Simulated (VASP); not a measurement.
# Ga (Fm-3m) in VASP: a series of runs

Runs on Ga. Level: PBEsol. Tasks: single point.

Program: VASP 6.6.1. These are calculated values, not measurements. Logs are shortened: lines on timing, memory, paths and dates and some standing lists are left out, and cuts for length are marked.

## (1) The cell of the first run

Symmetry: Fm-3m, No. 225, cubic system. Conventional cell: a = 4.037 Å, b = 4.037 Å, c = 4.037 Å, α = 90.00°, β = 90.00°, γ = 90.00°. Within 3.8 Å of Ga (site symmetry m-3m) lie 12 Ga at 2.85 Å.

## (2) Single point, PBEsol

INCAR

```
PREC = Accurate
ENCUT = 520
EDIFF = 1E-6
ISMEAR = 0
SIGMA = 0.1
LREAL = False
LASPH = True
NELM = 60
ALGO = Fast
ISIF = 2
LWAVE = False
LCHARG = True
GGA = PS
LELF = True
LVHAR = True
NBANDS = 12
```

KPOINTS

```
regular mesh
0
Gamma
  8 8 8
```

POSCAR

```
Ga
1.0
    0.0000000000      2.0186898612      2.0186898612
    2.0186898612      0.0000000000      2.0186898612
    2.0186898612      2.0186898612      0.0000000000
Ga
1
Direct
    0.0000000000      0.0000000000      0.0000000000
```

Potentials or basis: VASP PAW PBE potentials, release 64 (Ga_d).

Started as:

```console
cat potpaw_PBE.64/Ga_d/POTCAR > POTCAR
mpirun -np 1 vasp_std > vasp.out
```

OUTCAR:

```text
PREC = Accurate
   ENCUT = 520
   EDIFF = 1E-6
   ISMEAR = 0
   LREAL = False
   LASPH = True
   NELM = 60
   ISIF = 2
   GGA = PS

 ion  position               nearest neighbor table
   1  0.000  0.000  0.000-

  LATTYP: Found a face centered cubic cell.
 ALAT       =     4.0373797224

  Lattice vectors:

 A1 = (   0.0000000000,   2.0186898612,   2.0186898612)
 A2 = (   2.0186898612,   0.0000000000,   2.0186898612)
 A3 = (   2.0186898612,   2.0186898612,   0.0000000000)

Analysis of symmetry for initial positions (statically):
=====================================================================
 Subroutine PRICEL returns:
 Original cell was already a primitive cell.

 Routine SETGRP: Setting up the symmetry group for a
 face centered cubic supercell.

 Subroutine GETGRP returns: Found 48 space group operations
[... 9 lines left out ...]

 Routine SETGRP: Setting up the symmetry group for a
 face centered cubic supercell.

 Subroutine GETGRP returns: Found 48 space group operations
[... 11 lines left out ...]
                                     Primitive cell

  volume of cell :      16.4528

  direct lattice vectors                    reciprocal lattice vectors
     0.000000000  2.018689861  2.018689861    -0.247685397  0.247685397  0.247685397
     2.018689861  0.000000000  2.018689861     0.247685397 -0.247685397  0.247685397
     2.018689861  2.018689861  0.000000000     0.247685397  0.247685397 -0.247685397

  length of vectors
     2.854858580  2.854858580  2.854858580     0.429003692  0.429003692  0.429003692

  position of ions in fractional coordinates (direct lattice)
     0.000000000  0.000000000  0.000000000

  ion indices of the primitive-cell ions
   primitive index   ion index
                 1           1

----------------------------------------------------------------------------------------

 KPOINTS: regular mesh

Automatic generation of k-mesh.
 Grid dimensions read from file:
 generate k-points for:    8    8    8

 Generating k-lattice:

  Cartesian coordinates                     Fractional coordinates (reciprocal lattice)
    -0.030960675  0.030960675  0.030960675     0.125000000  0.000000000  0.000000000
     0.030960675 -0.030960675  0.030960675     0.000000000  0.125000000  0.000000000
     0.030960675  0.030960675 -0.030960675     0.000000000  0.000000000  0.125000000

  Length of vectors
     0.053625462  0.053625462  0.053625462

  Shift w.r.t. Gamma in fractional coordinates (k-lattice)
     0.000000000  0.000000000  0.000000000

[... 51 lines left out ...]
   LREAL  =      F    real-space projection
   EDIFFG = 0.1E-04   stopping-criterion for IOM
   NSW    =      0    number of steps for IOM
   IBRION =     -1    ionic relax: 0-MD 1-quasi-New 2-CG
   NFREE  =      0    steps in history (QN), initial steepest desc. (CG)
   ISIF   =      2    stress and relaxation
   ISYM   =      2    0-nonsym 1-usesym 2-fastsym
   POTIM  = 0.5000    time-step for ionic-motion
   TEBEG  =    0.0;   TEEND  =   0.0 temperature during run
   PSTRESS=    0.0 pullay stress
   NELECT =      13.0000    total number of electrons
   NUPDOWN=      -1.0000    fix difference up-down
   EMIN   =  10.00;   EMAX   =-10.00  energy-range for DOS
   EFERMI =   0.00;   METHOD = LEGACY
   ISMEAR =     0;   SIGMA  =   0.10  broadening in eV -4-tet -1-fermi 0-gaus
   EFERMI_NEDOS =   21; number of points for ismear=-14 and -15
   IALGO  =     68    algorithm
   IMIX   =      4    mixing-type and parameters
     AMIX     =   0.40;   BMIX     =  1.00
     AMIX_MAG =   1.60;   BMIX_MAG =  1.00
  volume/ion in A,a.u.               =      16.45       111.03
  Fermi-wavevector in a.u.,A,eV,Ry     =   1.513479  2.860060 31.165752  2.290618
  Thomas-Fermi vector in A             =   2.623264
   LORBIT       =      0    0 simple, 1 ext, 2 COOP (PROOUT), +10 PAW based schemes
   GGA     = PS    functional components
   LHFCALC =     F    Hartree Fock is set to
   AEXX    =    0.0000 exact exchange contribution
   IVDW    =     0    specifies the selected vdW correction
   LEPSILON=     F    determine dielectric tensor
   LRPA    =     F    only Hartree local field effects (RPA)
 non-spin polarized calculation
 RMM-DIIS sequential band-by-band and
 Gauss-broadening in eV      SIGMA  =   0.10
  energy-cutoff  :      520.00
  volume of cell :       16.45
 maximum number of plane-waves:       459
 NGX is ok and might be reduce to    24
   NGX = 11   NGY = 11   NGZ = 11

 number of electron      13.0000005 magnetization

 Free energy of the ion-electron system (eV)
  ---------------------------------------------------
  ext. energy  EPLUGINS =         0.00000000
  ---------------------------------------------------
  free energy    TOTEN  =        -3.28162533 eV

  energy without entropy =       -3.27575671  energy(sigma->0) =       -3.27869102

 E-fermi :   6.9584     XC(G=0): -11.8563

 val. band max:        6.9233783465   @ k =   0.5000   0.3750   0.0000
 cond. band min:       7.0074338651   @ k =  -0.2500   0.3750   0.1250
 fundamental gap:      0.0840555187
 Fermi energy:         6.9584232192

 k-point     1 :       0.0000    0.0000    0.0000
  band No.  band energies     occupation
      1      -8.2293      2.00000
      2      -8.2293      2.00000
      3      -8.2293      2.00000
      4      -8.0575      2.00000
      5      -8.0575      2.00000
      6      -5.4089      2.00000
      7      20.5482      0.00000
      8      20.5482      0.00000
      9      20.5482      0.00000
     10      23.3679      0.00000
     11      24.1238      0.00000
     12      24.1238      0.00000
[... 331 lines left out ...]
 k-point    24 :      -0.3750    0.2500    0.1250
  band No.  band energies     occupation
      1      -8.2787      2.00000
      2      -8.2636      2.00000
      3      -8.1023      2.00000
      4      -8.0557      2.00000
      5      -7.9233      2.00000
      6       2.7222      2.00000
      7       3.4013      2.00000
      8      11.8382      0.00000
      9      13.0342      0.00000
     10      20.9876      0.00000
     11      23.6731      0.00000
     12      30.5771      0.00000

 [... further k-points ...]
[... 5 lines left out ...]
  --------------------------------------------------------------------------------------
  -------------------------------------------------------------------------------------
  Total        0.5784972      0.5784972      0.5784972      0.0000000      0.0000000      0.0000000
  in kB       56.3343154     56.3343154     56.3343154      0.0000000      0.0000000      0.0000000
  external PRESSURE =      56.3343154 kB  Pullay stress =       0.0000000 kB

 VOLUME and BASIS-vectors are now :
 -----------------------------------------------------------------------------
  energy-cutoff  :      520.00
  volume of cell :       16.45
      direct lattice vectors                 reciprocal lattice vectors
     0.000000000  2.018689861  2.018689861    -0.247685397  0.247685397  0.247685397
     2.018689861  0.000000000  2.018689861     0.247685397 -0.247685397  0.247685397
     2.018689861  2.018689861  0.000000000     0.247685397  0.247685397 -0.247685397

 POSITION                                       TOTAL-FORCE (eV/Angst)
 -----------------------------------------------------------------------------------
      0.00000      0.00000      0.00000         0.000000      0.000000      0.000000
 -----------------------------------------------------------------------------------
    total drift:                               -0.000000      0.000000     -0.000000

  FREE ENERGIE OF THE ION-ELECTRON SYSTEM (eV)
  ---------------------------------------------------
  free  energy   TOTEN  =        -3.2816253347 eV

  energy  without entropy=       -3.2757567102  energy(sigma->0) =       -3.27869102
```

OSZICAR:

```text
N       E                     dE             d eps       ncg     rms          rms(c)
DAV:   1     0.410336405832E+02    0.41034E+02   -0.68957E+03   788   0.198E+03
DAV:   2    -0.151458841622E+01   -0.42548E+02   -0.40933E+02   720   0.254E+02
DAV:   3    -0.332232920936E+01   -0.18077E+01   -0.18035E+01   824   0.431E+01
DAV:   4    -0.333508593600E+01   -0.12757E-01   -0.12755E-01   812   0.380E+00
DAV:   5    -0.333521806925E+01   -0.13213E-03   -0.13213E-03   852   0.382E-01    0.110E+00
RMM:   6    -0.329140165665E+01    0.43816E-01   -0.48679E-02   907   0.319E+00    0.505E-01
RMM:   7    -0.328271498109E+01    0.86867E-02   -0.13871E-02  1002   0.125E+00    0.143E-01
RMM:   8    -0.328161927567E+01    0.10957E-02   -0.16722E-03  1017   0.390E-01    0.119E-02
RMM:   9    -0.328162079732E+01   -0.15217E-05   -0.20038E-04  1051   0.177E-01    0.754E-03
RMM:  10    -0.328162514810E+01   -0.43508E-05   -0.35174E-05  1068   0.681E-02    0.491E-04
RMM:  11    -0.328162533467E+01   -0.18658E-06   -0.40186E-06   660   0.205E-02
   1 F= -.32816253E+01 E0= -.32786910E+01  d E =-.586862E-02
```

stdout:

```text
POSCAR found type information on POSCAR Ga
 POSCAR found :  1 types and       1 ions
 scaLAPACK will be used
 -----------------------------------------------------------------------------
|                                                                             |
|                                                                             |
|     You enforced a specific xc type in the INCAR file but a different       |
|     I HOPE YOU KNOW WHAT YOU ARE DOING!                                     |
|                                                                             |
 -----------------------------------------------------------------------------

 LDA part: xc-table for (Slater+PW92), standard interpolation
 POSCAR, INCAR and KPOINTS ok, starting setup
 FFT: planning ... GRIDC
 FFT: planning ... GRID_SOFT
 FFT: planning ... GRID
 WAVECAR not read
 entering main loop
```

Run time: 4 s. Hardware: 1 thread of Intel Xeon 6975P-C (Granite Rapids), shared host; peak memory 0.13 GiB.

Results:

```
Free energy : -3.2816 eV
Pressure    : 5.6 GPa
```

Caveat: the PAW data sets were made with another functional, which shifts forces and pressure a little.

(Continued in part 2 of 2.)
